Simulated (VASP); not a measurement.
# Dy3C (I4/mmm) in VASP: a series of runs, part 2 of 2

VASP 6.6.1. Earlier steps stand in the parts before.

## 3. Single point, PBE (22.61 Å³/atom)

This run uses another cell than the first one, of 22.61 Å³/atom.

File INCAR:

```
ALGO = Normal
EDIFF = 1E-6
ENCUT = 600
GGA = PE
GGA_COMPAT = F
ISIF = 2
ISMEAR = 0
LASPH = T
LCHARG = F
LMAXMIX = 6
LREAL = F
LWAVE = F
NBANDS = 24
NELM = 200
PREC = Accurate
SIGMA = 0.1
```

File KPOINTS:

```
k-points
0
Gamma
  14 14 14
```

File POSCAR:

```
Dy3C
1.0
   -1.7739456001      1.7739456001      7.1838635642
    1.7739456001     -1.7739456001      7.1838635642
    1.7739456001      1.7739456001     -7.1838635642
Dy C
3 1
Direct
    0.1654080147      0.1654080147      0.0000000000
    0.8345919853      0.8345919853      0.0000000000
    0.5000000000      0.5000000000      0.0000000000
    0.0000000000      0.0000000000      0.0000000000
```

Potentials or basis: VASP PAW PBE potentials, release 64 (Dy_3, C), 4f in core.

Command:

```
cat potpaw_PBE.64/Dy_3/POTCAR potpaw_PBE.64/C/POTCAR > POTCAR
mpirun -np 1 vasp_std > vasp.out
```

OUTCAR:

```text
EDIFF = 1E-6
   ENCUT = 600
   GGA = PE
   ISIF = 2
   ISMEAR = 0
   LASPH = T
   LREAL = F
   NELM = 200
   PREC = Accurate

 ion  position               nearest neighbor table
   1  0.165  0.165  0.000-   4 2.38   3 3.46   3 3.46   3 3.46   3 3.46   2 3.49   2 3.49   2 3.49
                             2 3.49
   2  0.835  0.835  0.000-   4 2.38   3 3.46   3 3.46   3 3.46   3 3.46   1 3.49   1 3.49   1 3.49
                             1 3.49
   3  0.500  0.500  0.000-   4 2.51   4 2.51   4 2.51   4 2.51   2 3.46   1 3.46   2 3.46   1 3.46
                             2 3.46   2 3.46   1 3.46   1 3.46
   4  0.000  0.000  0.000-   1 2.38   2 2.38   3 2.51   3 2.51   3 2.51   3 2.51

  LATTYP: Found a body centered tetragonal cell.
 ALAT       =     3.5478912002
 C/A-ratio  =     4.0496526860

  Lattice vectors:

 A1 = (  -1.7739456001,   1.7739456001,   7.1838635642)
 A2 = (   1.7739456001,  -1.7739456001,   7.1838635642)
 A3 = (   1.7739456001,   1.7739456001,  -7.1838635642)

Analysis of symmetry for initial positions (statically):
=====================================================================
 Subroutine PRICEL returns:
 Original cell was already a primitive cell.

 Routine SETGRP: Setting up the symmetry group for a
 body centered tetragonal supercell.

 Subroutine GETGRP returns: Found 16 space group operations
 (whereof 16 operations were pure point group operations)
 out of a pool of 16 trial point group operations.

The static configuration has the point symmetry D_4h.

Analysis of symmetry for dynamics (positions and initial velocities):
=====================================================================
 Subroutine PRICEL returns:
 Original cell was already a primitive cell.

 Routine SETGRP: Setting up the symmetry group for a
 body centered tetragonal supercell.

[... 119 lines left out ...]
   NELECT =      31.0000    total number of electrons
   NUPDOWN=      -1.0000    fix difference up-down
   EMIN   =  10.00;   EMAX   =-10.00  energy-range for DOS
   EFERMI =   0.00;   METHOD = LEGACY
   ISMEAR =     0;   SIGMA  =   0.10  broadening in eV -4-tet -1-fermi 0-gaus
   EFERMI_NEDOS =   21; number of points for ismear=-14 and -15
   IALGO  =     38    algorithm
   IMIX   =      4    mixing-type and parameters
     AMIX     =   0.40;   BMIX     =  1.00
     AMIX_MAG =   1.60;   BMIX_MAG =  1.00
  volume/ion in A,a.u.               =      22.61       152.56
  Fermi-wavevector in a.u.,A,eV,Ry     =   1.145766  2.165183 17.861445  1.312779
  Thomas-Fermi vector in A             =   2.282453
   LORBIT       =      0    0 simple, 1 ext, 2 COOP (PROOUT), +10 PAW based schemes
   GGA     = PE    functional components
   LHFCALC =     F    Hartree Fock is set to
   AEXX    =    0.0000 exact exchange contribution
   IVDW    =     0    specifies the selected vdW correction
   LEPSILON=     F    determine dielectric tensor
   LRPA    =     F    only Hartree local field effects (RPA)
 non-spin polarized calculation
 Gauss-broadening in eV      SIGMA  =   0.10
  energy-cutoff  :      600.00
  volume of cell :       90.43
 maximum number of plane-waves:      3045
 NGX is ok and might be reduce to    64

 number of electron      31.0000001 magnetization

 Free energy of the ion-electron system (eV)
  ---------------------------------------------------
  ext. energy  EPLUGINS =         0.00000000
  ---------------------------------------------------
  free energy    TOTEN  =       -23.24529186 eV

  energy without entropy =      -23.22495485  energy(sigma->0) =      -23.23512336

 E-fermi :   3.7404     XC(G=0): -10.4871

 val. band max:        3.7386994861   @ k =  -0.2857   0.3571   0.0714
 cond. band min:       3.7429951619   @ k =  -0.3571  -0.4286   0.3571
 fundamental gap:      0.0042956758
 Fermi energy:         3.7404144615

 k-point     1 :       0.0000    0.0000    0.0000
  band No.  band energies     occupation
      1     -19.2662      2.00000
      2     -19.1334      2.00000
      3     -19.0432      2.00000
      4     -19.0432      2.00000
      5     -18.9183      2.00000
      6     -18.9183      2.00000
[... 637 lines left out ...]
     23       8.0824      0.00000
     24       8.4422      0.00000

 [... further k-points ...]
[... 5 lines left out ...]
  --------------------------------------------------------------------------------------
  -------------------------------------------------------------------------------------
  Total        2.7615624      2.7615624      2.8120832      0.0000000      0.0000000     -0.0000000
  in kB       48.9290500     48.9290500     49.8241722      0.0000000      0.0000000     -0.0000000
  external PRESSURE =      49.2274241 kB  Pullay stress =       0.0000000 kB

 VOLUME and BASIS-vectors are now :
 -----------------------------------------------------------------------------
  energy-cutoff  :      600.00
  volume of cell :       90.43
      direct lattice vectors                 reciprocal lattice vectors
    -1.773945600  1.773945600  7.183863564     0.000000000  0.281857572  0.069600431
     1.773945600 -1.773945600  7.183863564     0.281857572  0.000000000  0.069600431
     1.773945600  1.773945600 -7.183863564     0.281857572  0.281857572  0.000000000

 POSITION                                       TOTAL-FORCE (eV/Angst)
 -----------------------------------------------------------------------------------
      0.00000      0.00000      2.37654         0.000000      0.000000      0.025985
      0.00000      0.00000     11.99119        -0.000000     -0.000000     -0.025985
      0.00000      0.00000      7.18386        -0.000000     -0.000000      0.000000
      0.00000      0.00000      0.00000        -0.000000     -0.000000      0.000000
 -----------------------------------------------------------------------------------
    total drift:                               -0.000000     -0.000000      0.000000

  FREE ENERGIE OF THE ION-ELECTRON SYSTEM (eV)
  ---------------------------------------------------
  free  energy   TOTEN  =       -23.2452918648 eV

  energy  without entropy=      -23.2249548534  energy(sigma->0) =      -23.23512336
```

OSZICAR:

```text
N       E                     dE             d eps       ncg     rms          rms(c)
DAV:   1     0.159953577472E+03    0.15995E+03   -0.14694E+04 11712   0.131E+03
DAV:   2    -0.680713343133E+01   -0.16676E+03   -0.15928E+03 11712   0.397E+02
DAV:   3    -0.263602656292E+02   -0.19553E+02   -0.17553E+02 18240   0.666E+01
DAV:   4    -0.273206900142E+02   -0.96042E+00   -0.95255E+00 15704   0.134E+01
DAV:   5    -0.273519833194E+02   -0.31293E-01   -0.31278E-01 15648   0.264E+00    0.389E+01
DAV:   6    -0.237292819826E+02    0.36227E+01   -0.25958E+01 17432   0.218E+01    0.280E+01
DAV:   7    -0.234463489942E+02    0.28293E+00   -0.48346E+00 17592   0.115E+01    0.180E+01
DAV:   8    -0.232435110492E+02    0.20284E+00   -0.87838E-01 15832   0.723E+00    0.203E+00
DAV:   9    -0.232463033813E+02   -0.27923E-02   -0.17393E-01 16440   0.219E+00    0.491E-01
DAV:  10    -0.232454479721E+02    0.85541E-03   -0.57378E-03 17088   0.551E-01    0.359E-01
DAV:  11    -0.232453418881E+02    0.10608E-03   -0.14621E-03 15488   0.236E-01    0.800E-02
DAV:  12    -0.232453000842E+02    0.41804E-04   -0.12657E-04 17024   0.811E-02    0.555E-02
DAV:  13    -0.232452932432E+02    0.68410E-05   -0.32076E-05 19344   0.421E-02    0.256E-02
DAV:  14    -0.232452921268E+02    0.11163E-05   -0.71841E-06 15672   0.171E-02    0.770E-03
DAV:  15    -0.232452918648E+02    0.26208E-06   -0.78431E-07 10392   0.664E-03
   1 F= -.23245292E+02 E0= -.23235123E+02  d E =-.203370E-01
```

Wall time 24 min (1 thread of Intel Xeon 6975P-C (Granite Rapids), shared host); peak memory 0.94 GiB.

What came out:

```yaml
Free_energy: -23.2453 eV
Pressure: 4.9 GPa
Largest_force: 0.026 eV/Å
Band_gap_on_the_k_mesh: zero (an odd number of electrons rules out a gap without spin polarisation)
```

Forces in eV/Å, atoms in the order of the input:
```
Dy   0.000  0.000  0.026
Dy   0.000  0.000 -0.026
Dy   0.000  0.000  0.000
C    0.000  0.000  0.000
```

Levels at points of the mesh, in eV from the Fermi level:
```
           k point  band 12  band 13  band 14  band 15  band 16  band 17  band 18  band 19
(0.00, 0.00, 0.00)    -2.15    -1.61    -0.49    -0.30     0.31     0.31     1.86     2.04
(0.50, 0.00, 0.00)    -2.95    -1.90    -1.29    -0.41     0.23     1.00     1.36     1.38
(0.50, 0.50, 0.00)    -1.70    -1.50    -1.14    -0.85    -0.29    -0.13     0.94     1.48
(0.50, 0.50, 0.50)    -2.75    -0.99    -0.86     0.15     0.15     1.07     1.37     2.72
```

Caveat: the cell stands under pressure; spin-orbit coupling is left out, which moves the levels of the heavy elements; the 4f electrons are frozen in the core, so they carry no moment and show no levels. Spin polarisation is off, so any magnetic state and its effect on volume and gap are missing.

## 4. Relaxation of shape and atoms at fixed volume, PBE (21.89 Å³/atom)

File INCAR:

```
PREC = Accurate ; ENCUT = 600
EDIFF = 1E-7 ; ISMEAR = 0
SIGMA = 0.1 ; LREAL = F
LASPH = T ; NELM = 200
ALGO = Normal ; ISIF = 4
LWAVE = F ; LCHARG = F
GGA = PE ; IBRION = 2
NSW = 50 ; EDIFFG = -0.01
GGA_COMPAT = F ; NELMIN = 4
LMAXMIX = 6
```

File KPOINTS:

```
regular mesh
0
Gamma
  14 14 14
```

File POSCAR:

```
Dy3C
1.0
   -1.7548694377      1.7548694377      7.1066117321
    1.7548694377     -1.7548694377      7.1066117321
    1.7548694377      1.7548694377     -7.1066117321
Dy C
3 1
Direct
    0.1654080147      0.1654080147      0.0000000000
    0.8345919853      0.8345919853      0.0000000000
    0.5000000000      0.5000000000      0.0000000000
    0.0000000000      0.0000000000      0.0000000000
```

Potentials or basis: VASP PAW PBE potentials, release 64 (Dy_3, C), 4f in core.

Command:

```
cat potpaw_PBE.64/Dy_3/POTCAR potpaw_PBE.64/C/POTCAR > POTCAR
mpirun -np 1 vasp_std > vasp.out
```

OUTCAR:

```text
PREC = Accurate
   ENCUT = 600
   EDIFF = 1E-7
   ISMEAR = 0
   LREAL = F
   LASPH = T
   NELM = 200
   ISIF = 4
   GGA = PE
   IBRION = 2
   NSW = 50
   EDIFFG = -0.01
   NELMIN = 4

 ion  position               nearest neighbor table
   1  0.165  0.165  0.000-   4 2.35   3 3.42   3 3.42   3 3.42   3 3.42   2 3.46   2 3.46   2 3.46
                             2 3.46
   2  0.835  0.835  0.000-   4 2.35   3 3.42   3 3.42   3 3.42   3 3.42   1 3.46   1 3.46   1 3.46
                             1 3.46
   3  0.500  0.500  0.000-   4 2.48   4 2.48   4 2.48   4 2.48   1 3.42   1 3.42   2 3.42   1 3.42
                             2 3.42   1 3.42   2 3.42   2 3.42
   4  0.000  0.000  0.000-   1 2.35   2 2.35   3 2.48   3 2.48   3 2.48   3 2.48

  LATTYP: Found a body centered tetragonal cell.
 ALAT       =     3.5097388754
 C/A-ratio  =     4.0496526861

  Lattice vectors:

 A1 = (  -1.7548694377,   1.7548694377,   7.1066117321)
 A2 = (   1.7548694377,  -1.7548694377,   7.1066117321)
 A3 = (   1.7548694377,   1.7548694377,  -7.1066117321)

Analysis of symmetry for initial positions (statically):
=====================================================================
 Subroutine PRICEL returns:
 Original cell was already a primitive cell.

 Routine SETGRP: Setting up the symmetry group for a
 body centered tetragonal supercell.

 Subroutine GETGRP returns: Found 16 space group operations
 (whereof 16 operations were pure point group operations)
 out of a pool of 16 trial point group operations.

The static configuration has the point symmetry D_4h.

Analysis of symmetry for dynamics (positions and initial velocities):
=====================================================================
 Subroutine PRICEL returns:
 Original cell was already a primitive cell.

 Routine SETGRP: Setting up the symmetry group for a
 body centered tetragonal supercell.

 Subroutine GETGRP returns: Found 16 space group operations
 (whereof 16 operations were pure point group operations)
 out of a pool of 16 trial point group operations.
[... 128 lines left out ...]
  Thomas-Fermi vector in A             =   2.294825
   LORBIT       =      0    0 simple, 1 ext, 2 COOP (PROOUT), +10 PAW based schemes
   GGA     = PE    functional components
   LHFCALC =     F    Hartree Fock is set to
   AEXX    =    0.0000 exact exchange contribution
   IVDW    =     0    specifies the selected vdW correction
   LEPSILON=     F    determine dielectric tensor
   LRPA    =     F    only Hartree local field effects (RPA)
 conjugate gradient relaxation of ions
 non-spin polarized calculation
 Gauss-broadening in eV      SIGMA  =   0.10
  energy-cutoff  :      600.00
  volume of cell :       87.54
 maximum number of plane-waves:      2946
   NGX = 29   NGY = 29   NGZ = 29

--------------------------------------- Ionic step        1  -------------------------------------------

 number of electron      31.0000000 magnetization

 Free energy of the ion-electron system (eV)
  ---------------------------------------------------
  ext. energy  EPLUGINS =         0.00000000
  ---------------------------------------------------
  free energy    TOTEN  =       -23.12978677 eV

  energy without entropy =      -23.11093415  energy(sigma->0) =      -23.12036046

------------------------ aborting loop because EDIFF is reached ----------------------------------------

  FORCE on cell =-STRESS in cart. coord.  units (eV):
  Direction    XX          YY          ZZ          XY          YZ          ZX
  --------------------------------------------------------------------------------------
  -------------------------------------------------------------------------------------
  Total        4.2668135      4.2668135      4.4548017      0.0000000     -0.0000000      0.0000000
  in kB       78.0911911     78.0911911     81.5317492      0.0000000     -0.0000000      0.0000000
  external PRESSURE =      79.2380438 kB  Pullay stress =       0.0000000 kB
[... 139 lines left out ...]
--------------------------------------- Ionic step        5  -------------------------------------------

 number of electron      31.0000002 magnetization

 Free energy of the ion-electron system (eV)
  ---------------------------------------------------
  ext. energy  EPLUGINS =         0.00000000
  ---------------------------------------------------
  free energy    TOTEN  =       -23.13307261 eV

  energy without entropy =      -23.11462827  energy(sigma->0) =      -23.12385044

 E-fermi :   3.9016     XC(G=0): -10.6336

 val. band max:        3.8924507382   @ k =  -0.3571  -0.4286   0.2143
 cond. band min:       3.9018345811   @ k =  -0.3571   0.3571   0.3571
 fundamental gap:      0.0093838429
 Fermi energy:         3.9016052483

 k-point     1 :       0.0000    0.0000    0.0000
  band No.  band energies     occupation
      1     -19.0566      2.00000
      2     -18.8932      2.00000
      3     -18.7847      2.00000
      4     -18.7847      2.00000
      5     -18.6314      2.00000
      6     -18.6314      2.00000
[... 505 lines left out ...]
      6     -18.6438      2.00000
[... 11 lines left out ...]
     18       5.1829      0.00000
     19       5.7788      0.00000

 [... further k-points ...]
[... 5 lines left out ...]
  --------------------------------------------------------------------------------------
  -------------------------------------------------------------------------------------
  Total        4.1586971      4.1586971      4.1509628      0.0000000     -0.0000000      0.0000000
  in kB       76.1124450     76.1124450     75.9708913      0.0000000     -0.0000000      0.0000000
  external PRESSURE =      76.0652605 kB  Pullay stress =       0.0000000 kB
[... 19 lines left out ...]
  FREE ENERGIE OF THE ION-ELECTRON SYSTEM (eV)
  ---------------------------------------------------
  free  energy   TOTEN  =       -23.1330726075 eV

  energy  without entropy=      -23.1146282657  energy(sigma->0) =      -23.12385044

 reached required accuracy - stopping structural energy minimisation
```

CONTCAR:

```text
Dy3C
   1.00000000000000
    -1.7564522850571960    1.7564522850571960    7.0938090920801651
     1.7564522850571960   -1.7564522850571960    7.0938090920801651
     1.7564522850571960    1.7564522850571960   -7.0938090920801651
  Dy              C
     3     1
Direct
     0.1666596994807054    0.1666596994807054    0.0000000000000000
     0.8333403005192948    0.8333403005192948    0.0000000000000000
     0.5000000000000000    0.5000000000000000    0.0000000000000000
     0.0000000000000000    0.0000000000000000    0.0000000000000000

  0.00000000E+00  0.00000000E+00  0.00000000E+00
  0.00000000E+00  0.00000000E+00  0.00000000E+00
  0.00000000E+00  0.00000000E+00  0.00000000E+00
  0.00000000E+00  0.00000000E+00  0.00000000E+00
```

It took 67 min on 1 thread of Intel Xeon Platinum 8259CL at 2.50GHz (Skylake/Cascade Lake), shared host; peak memory 0.88 GiB.

Results:

- Free energy: -23.1331 eV
- Energy gained by relaxing: 0.8 meV/atom
- Ionic steps: 5
- Pressure after relaxing: 7.6 GPa
- Band gap on the k mesh: zero (an odd number of electrons rules out a gap without spin polarisation)

Forces on the atoms (eV/Å):
```
Dy   0.000  0.000  0.002
Dy   0.000  0.000 -0.002
Dy   0.000  0.000  0.000
C    0.000  0.000  0.000
```

The path:
```csv
step,energy change (eV),largest force (eV/Å),pressure (GPa),volume (Å³)
1,0.0000,0.1918,7.92,87.54
2,-0.0024,0.0660,7.74,87.54
3,-0.0025,0.0257,7.69,87.54
4,-0.0031,0.0117,7.64,87.54
5,-0.0033,0.0021,7.61,87.54
```

Final structure:
```
Dy C
1.0
    -1.75645    1.75645    7.09381
     1.75645   -1.75645    7.09381
     1.75645    1.75645   -7.09381
Dy C
3 1
Direct
  0.16666 0.16666 0.00000
  0.83334 0.83334 0.00000
  0.50000 0.50000 0.00000
  0.00000 0.00000 0.00000
```

Levels at points of the mesh, in eV from the Fermi level:
| k point | band 12 | band 13 | band 14 | band 15 | band 16 | band 17 | band 18 | band 19 |
| --- | --- | --- | --- | --- | --- | --- | --- | --- |
| (0.00, 0.00, 0.00) | -2.10 | -1.66 | -0.57 | -0.30 | 0.37 | 0.37 | 2.08 | 2.10 |
| (0.50, 0.00, 0.00) | -2.98 | -1.95 | -1.29 | -0.41 | 0.28 | 1.08 | 1.46 | 1.47 |
| (0.50, 0.50, 0.00) | -1.75 | -1.47 | -1.06 | -0.90 | -0.26 | -0.12 | 1.01 | 1.58 |
| (0.50, 0.50, 0.50) | -2.77 | -1.07 | -0.83 | 0.19 | 0.19 | 1.13 | 1.34 | 2.81 |

Caveat: spin-orbit coupling is left out, which moves the levels of the heavy elements; the 4f electrons are frozen in the core, so they carry no moment and show no levels.

## 5. Summary

| task | cell | gap on the mesh (eV) | pressure (GPa) | largest force (eV/Å) |
| --- | --- | --- | --- | --- |
| single point | a = 7.517 Å, angles 153.0, 153.0, 38.6°, 4 atoms, atomic positions A | none | 7.7 | 0.04 |
| single point | a = 7.609 Å, angles 153.0, 153.0, 38.5°, 4 atoms, atomic positions B | none | 4.9 | 0.03 |
| relaxation of shape and atoms at fixed volume | relaxed from a = 7.527 Å, angles 153.0, 153.0, 38.5°, 4 atoms, atomic positions B | none | 7.6 | - |

Alike in all rows: level PBE; potentials or basis VASP PAW PBE potentials, release 64 (Dy_3, C), 4f in core; no spin polarisation; k mesh 14 × 14 × 14; cutoff (eV) 600; smearing gaussian 0.1 eV.

Caveats: spin-orbit coupling is left out, which moves the levels of the heavy elements; the 4f electrons are frozen in the core, so they carry no moment and show no levels; the cell stands under pressure (at least some runs).

Total energies depend on the potentials used, so only differences within one code and one set of settings carry meaning.
